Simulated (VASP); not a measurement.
# HfC3 (Pm-3m) in VASP: a series of runs, part 2 of 2

VASP 6.6.1. The steps go on from the part before.

## 4. Single point, PBE

This run uses another cell than the first one, of 20.65 Å³/atom.

Contents of INCAR:

```
  PREC = Accurate
  ENCUT = 600
  EDIFF = 1E-6
  ISMEAR = 0
  SIGMA = 0.1
  LREAL = F
  LASPH = T
  NELM = 120
  ALGO = Normal
  ISIF = 2
  LWAVE = F
  LCHARG = F
  GGA = PE
  NBANDS = 19
  GGA_COMPAT = F
```

Contents of KPOINTS:

```
regular mesh
0
Gamma
  4 4 4
```

Contents of POSCAR:

```
HfC3
1.0
    4.3553021985      0.0000000000      0.0000000000
    0.0000000000      4.3553021985      0.0000000000
    0.0000000000      0.0000000000      4.3553021985
Hf C
1 3
Direct
    0.0000000000      0.0000000000      0.0000000000
    0.5000000000      0.0000000000      0.0000000000
    0.0000000000      0.5000000000      0.0000000000
    0.0000000000      0.0000000000      0.5000000000
```

Potentials or basis: VASP PAW PBE potentials, release 64 (Hf_pv, C).

Launch:

```sh
cat potpaw_PBE.64/Hf_pv/POTCAR potpaw_PBE.64/C/POTCAR > POTCAR
mpirun -np 1 vasp_std > vasp.out
```

OUTCAR:

```text
PREC = Accurate
   ENCUT = 600
   EDIFF = 1E-6
   ISMEAR = 0
   LREAL = F
   LASPH = T
   NELM = 120
   ISIF = 2
   GGA = PE

 ion  position               nearest neighbor table
   1  0.000  0.000  0.000-   2 2.18   3 2.18   4 2.18   4 2.18   3 2.18   2 2.18
   2  0.500  0.000  0.000-   1 2.18   1 2.18
   3  0.000  0.500  0.000-   1 2.18   1 2.18
   4  0.000  0.000  0.500-   1 2.18   1 2.18

  LATTYP: Found a simple cubic cell.
 ALAT       =     4.3553021985

  Lattice vectors:

 A1 = (   4.3553021985,   0.0000000000,   0.0000000000)
 A2 = (   0.0000000000,   4.3553021985,   0.0000000000)
 A3 = (   0.0000000000,   0.0000000000,   4.3553021985)

Analysis of symmetry for initial positions (statically):
=====================================================================
 Subroutine PRICEL returns:
 Original cell was already a primitive cell.

 Routine SETGRP: Setting up the symmetry group for a
 simple cubic supercell.

 Subroutine GETGRP returns: Found 48 space group operations
 (whereof 48 operations were pure point group operations)
 out of a pool of 48 trial point group operations.

The static configuration has the point symmetry O_h .

Analysis of symmetry for dynamics (positions and initial velocities):
=====================================================================
 Subroutine PRICEL returns:
 Original cell was already a primitive cell.

 Routine SETGRP: Setting up the symmetry group for a
 simple cubic supercell.

 Subroutine GETGRP returns: Found 48 space group operations
 (whereof 48 operations were pure point group operations)
 out of a pool of 48 trial point group operations.

The dynamic configuration has the point symmetry O_h .
[... 101 lines left out ...]
   EMIN   =  10.00;   EMAX   =-10.00  energy-range for DOS
   EFERMI =   0.00;   METHOD = LEGACY
   ISMEAR =     0;   SIGMA  =   0.10  broadening in eV -4-tet -1-fermi 0-gaus
   EFERMI_NEDOS =   21; number of points for ismear=-14 and -15
   IALGO  =     38    algorithm
   IMIX   =      4    mixing-type and parameters
     AMIX     =   0.40;   BMIX     =  1.00
     AMIX_MAG =   1.60;   BMIX_MAG =  1.00
  volume/ion in A,a.u.               =      20.65       139.38
  Fermi-wavevector in a.u.,A,eV,Ry     =   1.053248  1.990351 15.093378  1.109332
  Thomas-Fermi vector in A             =   2.188363
   LORBIT       =      0    0 simple, 1 ext, 2 COOP (PROOUT), +10 PAW based schemes
   GGA     = PE    functional components
   LHFCALC =     F    Hartree Fock is set to
   AEXX    =    0.0000 exact exchange contribution
   IVDW    =     0    specifies the selected vdW correction
   LEPSILON=     F    determine dielectric tensor
   LRPA    =     F    only Hartree local field effects (RPA)
 non-spin polarized calculation
 Gauss-broadening in eV      SIGMA  =   0.10
  energy-cutoff  :      600.00
  volume of cell :       82.61
 maximum number of plane-waves:      2800
 NGX is ok and might be reduce to    36

 number of electron      22.0000003 magnetization

 Free energy of the ion-electron system (eV)
  ---------------------------------------------------
  ext. energy  EPLUGINS =         0.00000000
  ---------------------------------------------------
  free energy    TOTEN  =       -26.21200257 eV

  energy without entropy =      -26.20552215  energy(sigma->0) =      -26.20876236

 E-fermi :  -0.5768     XC(G=0):  -8.2482

 val. band max:       -0.6205080540   @ k =   0.5000   0.0000   0.0000
 cond. band min:      -0.5185423367   @ k =   0.5000   0.0000   0.0000
 fundamental gap:      0.1019657173
 Fermi energy:        -0.5768176058

 k-point     1 :       0.0000    0.0000    0.0000
  band No.  band energies     occupation
      1     -28.8511      2.00000
      2     -28.8511      2.00000
      3     -28.8511      2.00000
      4     -10.6932      2.00000
      5      -8.9292      2.00000
      6      -8.9292      2.00000
[... 197 lines left out ...]
      6      -8.1342      2.00000
[... 11 lines left out ...]
     18       7.6970      0.00000
     19       7.6970      0.00000

------------------------ aborting loop because EDIFF is reached ----------------------------------------

  FORCE on cell =-STRESS in cart. coord.  units (eV):
  Direction    XX          YY          ZZ          XY          YZ          ZX
  --------------------------------------------------------------------------------------
  -------------------------------------------------------------------------------------
  Total        0.3745072      0.3745072      0.3745072      0.0000000      0.0000000      0.0000000
  in kB        7.2629965      7.2629965      7.2629965      0.0000000      0.0000000      0.0000000
  external PRESSURE =       7.2629965 kB  Pullay stress =       0.0000000 kB

 VOLUME and BASIS-vectors are now :
 -----------------------------------------------------------------------------
  energy-cutoff  :      600.00
  volume of cell :       82.61
      direct lattice vectors                 reciprocal lattice vectors
     4.355302199  0.000000000  0.000000000     0.229605193  0.000000000  0.000000000
     0.000000000  4.355302199  0.000000000     0.000000000  0.229605193  0.000000000
     0.000000000  0.000000000  4.355302199     0.000000000  0.000000000  0.229605193

 POSITION                                       TOTAL-FORCE (eV/Angst)
 -----------------------------------------------------------------------------------
      0.00000      0.00000      0.00000         0.000000      0.000000      0.000000
      2.17765      0.00000      0.00000         0.000000      0.000000      0.000000
      0.00000      2.17765      0.00000         0.000000      0.000000      0.000000
      0.00000      0.00000      2.17765         0.000000      0.000000      0.000000
 -----------------------------------------------------------------------------------
    total drift:                                0.000000      0.000000     -0.000000

  FREE ENERGIE OF THE ION-ELECTRON SYSTEM (eV)
  ---------------------------------------------------
  free  energy   TOTEN  =       -26.2120025654 eV

  energy  without entropy=      -26.2055221543  energy(sigma->0) =      -26.20876236
```

It took 20 s on 1 thread of Intel Xeon 8481C, shared host; peak memory 0.21 GiB.

Results:

```
Free energy            : -26.2120 eV
Pressure               : 0.7 GPa
Band gap on the k mesh : zero (bands 11 and 12 overlap by 3.44 eV)
```

Caveat: the k points lie up to 0.36 Å⁻¹ apart, too coarse for converged energies and pressures of a metal; spin-orbit coupling is left out, which moves the levels of the heavy elements.

## 5. Single point, PBE

Contents of INCAR:

```
SYSTEM = HfC3
PREC = Accurate
ENCUT = 600
EDIFF = 1E-6
ISMEAR = 0
SIGMA = 0.1
LREAL = .FALSE.
LASPH = .TRUE.
NELM = 120
ALGO = Normal
ISIF = 2
LWAVE = .FALSE.
LCHARG = .FALSE.
GGA = PE
NBANDS = 19
GGA_COMPAT = .FALSE.
```

Contents of KPOINTS:

```
regular mesh
0
G
  6 6 6
  0 0 0
```

Contents of POSCAR:

```
HfC3
1.0
    3.7657064437      0.0000000000      0.0000000000
    0.0000000000      3.7657064437      0.0000000000
    0.0000000000      0.0000000000      3.7657064437
Hf C
1 3
Direct
    0.0000000000      0.0000000000      0.0000000000
    0.5000000000      0.0000000000      0.0000000000
    0.0000000000      0.5000000000      0.0000000000
    0.0000000000      0.0000000000      0.5000000000
```

Launch:

```sh
cat potpaw_PBE.64/Hf_pv/POTCAR potpaw_PBE.64/C/POTCAR > POTCAR
mpirun -np 1 vasp_std > vasp.out
```

Run time: 24 s. Hardware: 1 thread of Intel Xeon (Emerald Rapids), shared host; peak memory 0.18 GiB.

Results (log left out):

* Free energy: -21.9801 eV
* Pressure: 61.6 GPa
* Band gap on the k mesh: zero (bands 11 and 12 overlap by 4.82 eV)

Levels at points of the mesh, in eV from the Fermi level:
| k point | band 7 | band 8 | band 9 | band 10 | band 11 | band 12 | band 13 | band 14 | band 15 | band 16 |
| --- | --- | --- | --- | --- | --- | --- | --- | --- | --- | --- |
| (0.00, 0.00, 0.00) | -0.85 | -0.85 | -0.85 | 1.02 | 1.02 | 1.02 | 3.47 | 3.47 | 3.47 | 3.61 |
| (0.50, 0.00, 0.00) | -4.13 | -2.12 | -2.12 | -0.48 | 0.03 | 0.03 | 0.16 | 3.25 | 3.25 | 3.78 |
| (0.50, 0.50, 0.00) | -5.05 | -4.21 | -3.97 | -1.98 | -1.98 | -0.02 | -0.02 | 2.76 | 3.24 | 9.43 |
| (0.50, 0.50, 0.50) | -4.82 | -4.82 | -4.82 | -4.17 | -4.17 | -3.80 | 3.28 | 3.28 | 3.28 | 6.66 |

Caveat: the cell stands under pressure; spin-orbit coupling is left out, which moves the levels of the heavy elements.

## 6. The runs side by side

```tsv
task	cell	k mesh	gap on the mesh (eV)	pressure (GPa)
relaxation of cell and atoms	relaxed from a = 3.766 Å, 4 atoms	4 × 4 × 4	none	0.2
single point	a = 4.336 Å, 4 atoms	10 × 10 × 10	none	0.8
single point	a = 4.355 Å, 4 atoms	4 × 4 × 4	none	0.7
single point	a = 3.766 Å, 4 atoms	6 × 6 × 6	none	61.6
```

Alike in all rows: level PBE; potentials or basis VASP PAW PBE potentials, release 64 (Hf_pv, C); no spin polarisation; cutoff (eV) 600; smearing gaussian 0.1 eV.

Caveats: some runs use coarse meshes; spin-orbit coupling is left out, which moves the levels of the heavy elements; the volume moved by over 15 % at a fixed basis, so the end points are rough (at least some runs); the cell stands under pressure (at least some runs).

Absolute energies hang on the potentials; compare differences alone.

The gap in the log of VASP goes by the Fermi energy; the results here count the filled bands.